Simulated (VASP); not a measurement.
Ga2H:

```
Ga H
1.0
     2.39423   -1.44731    0.10122
     2.39423    1.44731    0.10122
    -0.23465    0.00000    6.28982
Ga H
2 1
Direct
  0.50247 0.50247 0.72061
  0.49753 0.49753 0.27939
  0.50000 0.50000 0.00000
```

| Item | Value |
| --- | --- |
| Program | VASP 6.6.1 |
| Task | relaxation of cell and atoms |
| Functional | PBE |
| Potentials or basis | VASP PAW PBE potentials, release 64 (Ga_d, H) |
| Cutoff | 600 eV |
| k mesh | 16 × 16 × 8 |
| Occupations | gaussian, width 0.1 eV |
| Spin | no spin polarisation |

At the start: pressure -0.3 GPa; volume 14.55 Å³/atom.

Question: How do energy, volume and symmetry change on relaxing?

Answer: Over 6 steps the energy falls by 2.5 meV/atom and the volume is 14.39 Å³/atom (-1.1 %); space group Cmmm (No. 65, to 0.1 Å) before, P6/mmm (No. 191, to 0.1 Å).

Step by step:
```tsv
step	energy change (eV)	largest force (eV/Å)	pressure (GPa)	volume (Å³)
1	0.0000	0.0717	-0.34	43.66
2	-0.0031	0.0343	-0.24	43.47
3	-0.0058	0.0475	0.06	43.02
4	-0.0070	0.0066	0.25	42.96
5	-0.0071	0.0125	0.30	42.93
6	-0.0074	0.0048	-0.04	43.18
```

Final structure:
```cif
data_structure
_symmetry_space_group_name_H-M 'P 1'
_symmetry_Int_Tables_number 1
_cell_length_a 2.8204
_cell_length_b 2.8204
_cell_length_c 6.2701
_cell_angle_alpha 89.923
_cell_angle_beta 89.923
_cell_angle_gamma 59.979
_cell_volume 43.18
loop_
_atom_site_label
_atom_site_type_symbol
_atom_site_fract_x
_atom_site_fract_y
_atom_site_fract_z
_atom_site_occupancy
Ga1 Ga 0.50213 0.50213 0.71906 1
Ga2 Ga 0.49787 0.49787 0.28094 1
H1 H 0.50000 0.50000 0.00000 1
```

Run time: the PBE cell relaxation behind this (3 atoms in its input) took 37 min (wall time) on one MPI rank of Intel Xeon 8259CL. Command: `mpirun -np 1 vasp_std > vasp.out`. The host was shared, so the time is rough.
